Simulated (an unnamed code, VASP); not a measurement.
# One calculation of BaO, two programs

```
Ba O
1.0
     0.00000    2.69386    2.69386
     2.69386    0.00000    2.69386
     2.69386    2.69386    0.00000
Ba O
1 1
Cartesian
  0.0000 0.0000 0.0000
  2.6939 2.6939 2.6939
```

Change from the starting cell: volume scaled by 0.94.

Alike in both runs: task single point; functional PBE; k mesh 8 × 8 × 8; occupations fermi-dirac, width 0.05 eV; no spin polarisation.

|  | VASP | unnamed code |
| --- | --- | --- |
| version | VASP 6.6.1 | unnamed code |
| potentials or method | VASP PAW PBE potentials, release 64 (Ba_sv, O), cutoff 600 eV | all-electron LAPW, scalar-relativistic |

|  | VASP | unnamed code | unnamed code less VASP |
| --- | --- | --- | --- |
| gap on the k mesh at the Fermi level (eV) | 1.65 | 1.73 | +0.078 |
| least direct gap on the mesh (eV) | 1.65 | 1.73 | +0.078 |
| pressure (GPa) | 11.2 | 8.9 | -2.30 |

The unnamed code ran all-electron here, and VASP with PAW potentials.

Spin-orbit coupling is off throughout.

Time and hardware:

- unnamed code: 6.3 s of wall time on 1 thread of an Arm Neoverse V1, started by `dft run input.yaml --threads 1 --pin off --max-ram 3072MiB --backend cpu --events-out ev --progress --plain --runs-dir out`.

Each time is that of a single run on a shared host, so it is rough. A run may also have computed things that aren't shown. The unnamed code was a development build. These times show the scale of the cost.
